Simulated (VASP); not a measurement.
# CdF2 in VASP: further runs

CdF2 is run at these levels: PBE+D3(BJ); tasks: single point.

All numbers are computed with VASP 6.6.1; they aren't measurements. Logs are shortened: lines on timing, memory, paths and dates and some standing lists are left out, and cuts for length are marked.

## 1. The cell of the first run

Symmetry: P6_3mc, No. 186, hexagonal system. The conventional cell has a = 3.661 Å, b = 3.661 Å, c = 7.133 Å, α = 90.00°, β = 90.00°, γ = 120.00°. Cd (site symmetry 3m) has 7 F at 2.26 to 2.56 Å within 3.0 Å. F (site symmetry 3m) has 3 Cd at 2.26 Å and 6 F at 2.76 to 2.77 Å within 3.0 Å. F (site symmetry 3m) has 4 Cd at 2.34 to 2.56 Å and 6 F at 2.76 to 2.77 Å within 3.1 Å.

## 2. Single point, PBE+D3(BJ)

Contents of INCAR:

```
  PREC = Accurate
  ENCUT = 520
  EDIFF = 1E-6
  ISMEAR = 0
  SIGMA = 0.02
  LREAL = False
  LASPH = True
  NELM = 60
  ALGO = Normal
  ISIF = 2
  LWAVE = False
  LCHARG = True
  GGA = PE
  IVDW = 12
  LELF = True
  LVHAR = True
  NBANDS = 35
```

Contents of KPOINTS:

```
Automatic mesh
0
Gamma
  6 6 4
```

Contents of POSCAR:

```
CdF2
1.0
    3.6609348849      0.0000000000      0.0000000000
   -1.8304674424      3.1704626119      0.0000000000
    0.0000000000      0.0000000000      7.1332805811
Cd F
2 4
Direct
    0.6666666667      0.3333333333      0.6652754381
    0.3333333333      0.6666666667      0.1652754381
    0.0000000000      0.0000000000      0.7761131380
    0.3333333333      0.6666666667      0.5248404040
    0.6666666667      0.3333333333      0.0248404040
    0.0000000000      0.0000000000      0.2761131380
```

Potentials or basis: VASP PAW PBE potentials, release 64 (Cd, F).

Run with:

```bash
> cat potpaw_PBE.64/Cd/POTCAR potpaw_PBE.64/F/POTCAR > POTCAR
> mpirun -np 1 vasp_std > vasp.out
```

OUTCAR:

```text
PREC = Accurate
   ENCUT = 520
   EDIFF = 1E-6
   ISMEAR = 0
   LREAL = False
   LASPH = True
   NELM = 60
   ISIF = 2
   GGA = PE
   IVDW = 12
 IVDW          = 12

 ion  position               nearest neighbor table
   1  0.667  0.333  0.665-   3 2.26   3 2.26   3 2.26   4 2.34   4 2.34   4 2.34   5 2.56
   2  0.333  0.667  0.165-   6 2.26   6 2.26   6 2.26   5 2.34   5 2.34   5 2.34   4 2.56
   3  0.000  0.000  0.776-   1 2.26   1 2.26   1 2.26
   4  0.333  0.667  0.525-   1 2.34   1 2.34   1 2.34   2 2.56
   5  0.667  0.333  0.025-   2 2.34   2 2.34   2 2.34   1 2.56
   6  0.000  0.000  0.276-   2 2.26   2 2.26   2 2.26

  LATTYP: Found a hexagonal cell.
 ALAT       =     3.6609348849
 C/A-ratio  =     1.9484860576

  Lattice vectors:

 A1 = (   3.6609348849,   0.0000000000,   0.0000000000)
 A2 = (  -1.8304674424,   3.1704626119,   0.0000000000)
 A3 = (   0.0000000000,   0.0000000000,   7.1332805811)

Analysis of symmetry for initial positions (statically):
=====================================================================
 Subroutine PRICEL returns:
 Original cell was already a primitive cell.

 Routine SETGRP: Setting up the symmetry group for a
 hexagonal supercell.

 Subroutine GETGRP returns: Found 12 space group operations
 (whereof  6 operations were pure point group operations)
 out of a pool of 24 trial point group operations.

The static configuration has the point symmetry C_3v.
 The point group associated with its full space group is C_6v.

Analysis of symmetry for dynamics (positions and initial velocities):
=====================================================================
 Subroutine PRICEL returns:
 Original cell was already a primitive cell.

 Routine SETGRP: Setting up the symmetry group for a
 hexagonal supercell.

 Subroutine GETGRP returns: Found 12 space group operations
 (whereof  6 operations were pure point group operations)
 out of a pool of 24 trial point group operations.

The dynamic configuration has the point symmetry C_3v.
 The point group associated with its full space group is C_6v.

 Subroutine INISYM returns: Found 12 space group operations
 (whereof  6 operations are pure point group operations),
 and found     1 'primitive' translations

----------------------------------------------------------------------------------------

                                     Primitive cell

  volume of cell :      82.7950

  direct lattice vectors                    reciprocal lattice vectors
     3.660934885  0.000000000  0.000000000     0.273154271  0.157705692  0.000000000
    -1.830467442  3.170462612  0.000000000     0.000000000  0.315411384  0.000000000
     0.000000000  0.000000000  7.133280581     0.000000000  0.000000000  0.140187953

  length of vectors
     3.660934885  3.660934885  7.133280581     0.315411384  0.315411384  0.140187953

  position of ions in fractional coordinates (direct lattice)
     0.666666667  0.333333333  0.665275438
     0.333333333  0.666666667  0.165275438
     0.000000000  0.000000000  0.776113138
     0.333333333  0.666666667  0.524840404
     0.666666667  0.333333333  0.024840404
     0.000000000  0.000000000  0.276113138

  ion indices of the primitive-cell ions
   primitive index   ion index
                 1           1
                 2           2
                 3           3
                 4           4
                 5           5
                 6           6

----------------------------------------------------------------------------------------

 KPOINTS: Automatic mesh

Automatic generation of k-mesh.
 Grid dimensions read from file:
 generate k-points for:    6    6    4

 Generating k-lattice:

  Cartesian coordinates                     Fractional coordinates (reciprocal lattice)
     0.045525712  0.026284282  0.000000000     0.166666667  0.000000000  0.000000000
     0.000000000  0.052568564  0.000000000     0.000000000  0.166666667  0.000000000
     0.000000000  0.000000000  0.035046988     0.000000000  0.000000000  0.250000000

  Length of vectors
     0.052568564  0.052568564  0.035046988

  Shift w.r.t. Gamma in fractional coordinates (k-lattice)
     0.000000000  0.000000000  0.000000000

 Subroutine IBZKPT returns following result:
 ===========================================

 Found     21 irreducible k-points:

 Following reciprocal coordinates:
            Coordinates               Weight
  0.000000  0.000000  0.000000      1.000000
  0.166667  0.000000  0.000000      6.000000
  0.333333  0.000000  0.000000      6.000000
  0.500000  0.000000  0.000000      3.000000
  0.166667  0.166667  0.000000      6.000000
  0.333333  0.166667  0.000000     12.000000
[... 13 lines left out ...]
  0.333333  0.166667  0.500000     12.000000
  0.333333  0.333333  0.500000      2.000000
   k-points           NKPTS =     21   k-points in BZ     NKDIM =     21   number of bands    NBANDS=     35
   number of dos      NEDOS =    301   number of ions     NIONS =      6
   total plane-waves  NPLWV =  42336
   dimension x,y,z NGX =    28 NGY =   28 NGZ =   54
   dimension x,y,z NGXF=    56 NGYF=   56 NGZF=  108
   ions per type =               2   4
   NGX,Y,Z   is equivalent  to a cutoff of  12.72, 12.72, 12.59 a.u.
   NGXF,Y,Z  is equivalent  to a cutoff of  25.43, 25.43, 25.17 a.u.
 SYSTEM =  unknown system
   PREC   = accura    normal or accurate (medium, high low for compatibility)
   ISTART =      0    job   : 0-new  1-cont  2-samecut
   ICHARG =      2    charge: 1-file 2-atom 10-const
   ISPIN  =      1    spin polarized calculation?
   LNONCOLLINEAR =      F non collinear calculations
   LSORBIT =      F    spin-orbit coupling
   LASPH  =      T    aspherical Exc in radial PAW
   ENCUT  =  520.0 eV  38.22 Ry    6.18 a.u.   6.81  6.81 13.26*2*pi/ulx,y,z
   NELM   =     60;   NELMIN=  2; NELMDL= -5     # of ELM steps
   EDIFF  = 0.1E-05   stopping-criterion for ELM
   LREAL  =      F    real-space projection
   EDIFFG = 0.1E-04   stopping-criterion for IOM
   NSW    =      0    number of steps for IOM
   IBRION =     -1    ionic relax: 0-MD 1-quasi-New 2-CG
   NFREE  =      0    steps in history (QN), initial steepest desc. (CG)
   ISIF   =      2    stress and relaxation
   ISYM   =      2    0-nonsym 1-usesym 2-fastsym
   POTIM  = 0.5000    time-step for ionic-motion
   TEBEG  =    0.0;   TEEND  =   0.0 temperature during run
   PSTRESS=    0.0 pullay stress
   NELECT =      52.0000    total number of electrons
   NUPDOWN=      -1.0000    fix difference up-down
   EMIN   =  10.00;   EMAX   =-10.00  energy-range for DOS
   EFERMI =   0.00;   METHOD = LEGACY
   ISMEAR =     0;   SIGMA  =   0.02  broadening in eV -4-tet -1-fermi 0-gaus
   EFERMI_NEDOS =   21; number of points for ismear=-14 and -15
   IALGO  =     38    algorithm
   IMIX   =      4    mixing-type and parameters
     AMIX     =   0.40;   BMIX     =  1.00
     AMIX_MAG =   1.60;   BMIX_MAG =  1.00
  volume/ion in A,a.u.               =      13.80        93.12
  Fermi-wavevector in a.u.,A,eV,Ry     =   1.401978  2.649355 26.742839  1.965543
  Thomas-Fermi vector in A             =   2.524786
   LORBIT       =      0    0 simple, 1 ext, 2 COOP (PROOUT), +10 PAW based schemes
   GGA     = PE    functional components
   LHFCALC =     F    Hartree Fock is set to
   AEXX    =    0.0000 exact exchange contribution
   IVDW    =    12    specifies the selected vdW correction
   LEPSILON=     F    determine dielectric tensor
   LRPA    =     F    only Hartree local field effects (RPA)
 non-spin polarized calculation
 Gauss-broadening in eV      SIGMA  =   0.02
  energy-cutoff  :      520.00
  volume of cell :       82.79
 maximum number of plane-waves:      2252
 NGX is ok and might be reduce to    28
   NGX = 13   NGY = 13   NGZ = 27

 number of electron      51.9999996 magnetization

 Free energy of the ion-electron system (eV)
  ---------------------------------------------------
  ext. energy  EPLUGINS =         0.00000000
  ---------------------------------------------------
  free energy    TOTEN  =       -21.40705266 eV

  energy without entropy =      -21.40705266  energy(sigma->0) =      -21.40705266

 E-fermi :  -1.4981     XC(G=0): -10.1327

 val. band max:       -1.6778636332   @ k =   0.5000   0.0000   0.0000
 cond. band min:       1.1339380896   @ k =   0.0000   0.0000   0.0000
 fundamental gap:      2.8118017228
 Fermi energy:        -1.4981117490

 k-point     1 :       0.0000    0.0000    0.0000
  band No.  band energies     occupation
      1     -22.2487      2.00000
      2     -21.8650      2.00000
      3     -21.7128      2.00000
      4     -21.3470      2.00000
      5      -7.3091      2.00000
      6      -7.3091      2.00000
[... 27 lines left out ...]
     34      12.9378      0.00000
     35      15.4701      0.00000

 k-point     2 :       0.1667    0.0000    0.0000
  band No.  band energies     occupation
      1     -22.1763      2.00000
      2     -21.8341      2.00000
      3     -21.7187      2.00000
      4     -21.4028      2.00000
      5      -7.1996      2.00000
      6      -7.1409      2.00000
[... 27 lines left out ...]
     34      13.0316      0.00000
     35      13.8453      0.00000

 k-point     3 :       0.3333    0.0000    0.0000
  band No.  band energies     occupation
      1     -22.0018      2.00000
      2     -21.7772      2.00000
      3     -21.7274      2.00000
      4     -21.5392      2.00000
      5      -7.0152      2.00000
      6      -6.9580      2.00000
[... 27 lines left out ...]
     34      12.7642      0.00000
     35      13.1673      0.00000
[... 609 lines left out ...]
 k-point    20 :       0.3333    0.1667    0.5000
  band No.  band energies     occupation
      1     -21.8383      2.00000
      2     -21.8383      2.00000
      3     -21.6612      2.00000
      4     -21.6612      2.00000
      5      -6.8281      2.00000
      6      -6.8281      2.00000
[... 27 lines left out ...]
     34      11.8519      0.00000
     35      13.8031      0.00000

 k-point    21 :       0.3333    0.3333    0.5000
  band No.  band energies     occupation
      1     -21.7685      2.00000
      2     -21.7685      2.00000
      3     -21.7191      2.00000
      4     -21.7191      2.00000
      5      -6.6876      2.00000
      6      -6.6876      2.00000
[... 27 lines left out ...]
     34      11.7054      0.00000
     35      14.0097      0.00000

------------------------ aborting loop because EDIFF is reached ----------------------------------------

 Edisp (eV)   -0.95107

 E8    (eV) :    -0.3603

  FORCE on cell =-STRESS in cart. coord.  units (eV):
  Direction    XX          YY          ZZ          XY          YZ          ZX
  --------------------------------------------------------------------------------------
  -------------------------------------------------------------------------------------
  Total       0.47524     0.47524     0.08726     0.00000    -0.00000     0.00000
  in kB       9.19639     9.19639     1.68863     0.00000    -0.00000     0.00000
  external pressure =        6.69 kB  Pullay stress =        0.00 kB

 VOLUME and BASIS-vectors are now :
 -----------------------------------------------------------------------------
  energy-cutoff  :      520.00
  volume of cell :       82.79
      direct lattice vectors                 reciprocal lattice vectors
     3.660934885  0.000000000  0.000000000     0.273154271  0.157705692  0.000000000
    -1.830467442  3.170462612  0.000000000     0.000000000  0.315411384  0.000000000
     0.000000000  0.000000000  7.133280581     0.000000000  0.000000000  0.140187953

 POSITION                                       TOTAL-FORCE (eV/Angst)
 -----------------------------------------------------------------------------------
      1.83047      1.05682      4.74560         0.000000      0.000000     -0.023450
     -0.00000      2.11364      1.17896         0.000000      0.000000     -0.023450
      0.00000      0.00000      5.53623         0.000000      0.000000      0.059277
     -0.00000      2.11364      3.74383         0.000000      0.000000     -0.035827
      1.83047      1.05682      0.17719        -0.000000     -0.000000     -0.035827
      0.00000      0.00000      1.96959        -0.000000     -0.000000      0.059277
 -----------------------------------------------------------------------------------
    total drift:                               -0.000001     -0.000000     -0.001818

  FREE ENERGIE OF THE ION-ELECTRON SYSTEM (eV)
  ---------------------------------------------------
  free  energy   TOTEN  =       -22.3581262418 eV

  energy  without entropy=      -22.3581262418  energy(sigma->0) =      -22.35812624
```

Wall time 57 s (1 thread of Intel Xeon Platinum 8375C at 2.90GHz (Ice Lake), shared host); peak memory 0.22 GiB.

Results:

| Quantity | Value |
| --- | --- |
| Free energy | -22.3581 eV |
| Pressure | 0.7 GPa |
| Largest force | 0.059 eV/Å |
| Band gap on the k mesh | 2.81 eV, indirect (least direct gap 2.94 eV) |
| Dispersion energy per atom | -0.159 eV |

Forces in eV/Å, atoms in the order of the input:
```
Cd   0.000  0.000 -0.023
Cd   0.000  0.000 -0.023
F    0.000  0.000  0.059
F    0.000  0.000 -0.036
F    0.000  0.000 -0.036
F    0.000  0.000  0.059
```

Levels at points of the mesh, in eV from the valence-band top:
| k point | band 22 | band 23 | band 24 | band 25 | band 26 | band 27 | band 28 | band 29 | band 30 | band 31 |
| --- | --- | --- | --- | --- | --- | --- | --- | --- | --- | --- |
| (0.00, 0.00, 0.00) | -0.45 | -0.39 | -0.39 | -0.13 | -0.13 | 2.81 | 5.92 | 7.73 | 10.89 | 13.74 |
| (0.50, 0.00, 0.00) | -1.02 | -0.41 | -0.37 | -0.30 | 0.00 | 7.01 | 7.11 | 9.50 | 9.96 | 10.61 |
| (0.00, 0.00, 0.50) | -1.13 | -0.23 | -0.23 | -0.23 | -0.23 | 4.13 | 4.13 | 9.50 | 9.50 | 14.12 |
| (0.50, 0.00, 0.50) | -0.91 | -0.48 | -0.48 | -0.18 | -0.18 | 7.14 | 7.14 | 9.08 | 9.08 | 12.25 |

## 3. Single point, PBE+D3(BJ)

Contents of INCAR:

```
ALGO = Normal
EDIFF = 1E-6
ENCUT = 520
GGA = PE
ISIF = 2
ISMEAR = 0
IVDW = 12
LASPH = T
LCHARG = T
LELF = T
LREAL = F
LVHAR = T
LWAVE = F
NBANDS = 35
NELM = 80
PREC = Accurate
SIGMA = 0.1
```

Contents of KPOINTS:

```
k-points
0
Gamma
  6 6 2
```

Contents of POSCAR:

```
CdF2
1.0
    1.8269178913     -3.1629912564      0.0000015016
    1.8269178913      3.1629912564      0.0000015016
    0.0000131865      0.0000000000      7.1760141322
Cd F
2 4
Direct
    0.6707237645      1.0040044149      0.1641909629
    1.0040044149      0.6707237645      0.6641909629
    0.3373673248      0.3373633431      0.2766589235
    1.0040197940      0.6707073587      0.0253790936
    0.6707073587      1.0040197940      0.5253790936
    0.3373633431      0.3373673248      0.7766589235
```

Potentials or basis: VASP PAW PBE potentials, release 64 (Cd, F).

Run with:

```bash
> cat potpaw_PBE.64/Cd/POTCAR potpaw_PBE.64/F/POTCAR > POTCAR
> mpirun -np 1 vasp_std > vasp.out
```

Wall time 66 s (1 thread of Intel Xeon Platinum 8375C at 2.90GHz (Ice Lake), shared host); peak memory 0.23 GiB.

Results (log left out):

| Property | Result |
| --- | --- |
| Free energy | -22.3569 eV |
| Pressure | 0.7 GPa |
| Largest force | 0.053 eV/Å |
| Band gap on the k mesh | 2.82 eV, indirect (least direct gap 2.94 eV) |
| Dispersion energy per atom | -0.158 eV |

Forces on the atoms (eV/Å):
```
Cd   0.000  0.000 -0.003
Cd   0.000  0.000 -0.003
F    0.000  0.001  0.053
F    0.000  0.000 -0.050
F    0.000  0.000 -0.050
F    0.000 -0.001  0.053
```

Stress tensor (GPa, compression positive):
```
0.99 0.00 0.00
0.00 1.02 0.00
0.00 0.00 0.09
```

Levels at points of the mesh, in eV from the valence-band top:
```tsv
k point	band 23	band 24	band 25	band 26	band 27	band 28	band 29	band 30
(0.00, 0.00, 0.00)	-0.39	-0.39	-0.12	-0.12	2.82	5.88	7.70	10.81
(0.50, 0.00, 0.00)	-0.41	-0.38	-0.31	0.00	7.02	7.13	9.48	9.94
(0.50, 0.50, 0.00)	-0.41	-0.38	-0.31	0.00	7.02	7.13	9.48	9.94
(0.00, 0.00, 0.50)	-0.23	-0.23	-0.23	-0.23	4.12	4.12	9.44	9.44
(0.50, 0.00, 0.50)	-0.48	-0.48	-0.18	-0.18	7.15	7.15	9.08	9.08
(0.50, 0.50, 0.50)	-0.48	-0.48	-0.18	-0.18	7.15	7.15	9.08	9.08
```

Caveat: the k points lie up to 0.44 Å⁻¹ apart. Expect the measured gap to be larger: semilocal functionals such as PBE lack the derivative discontinuity.
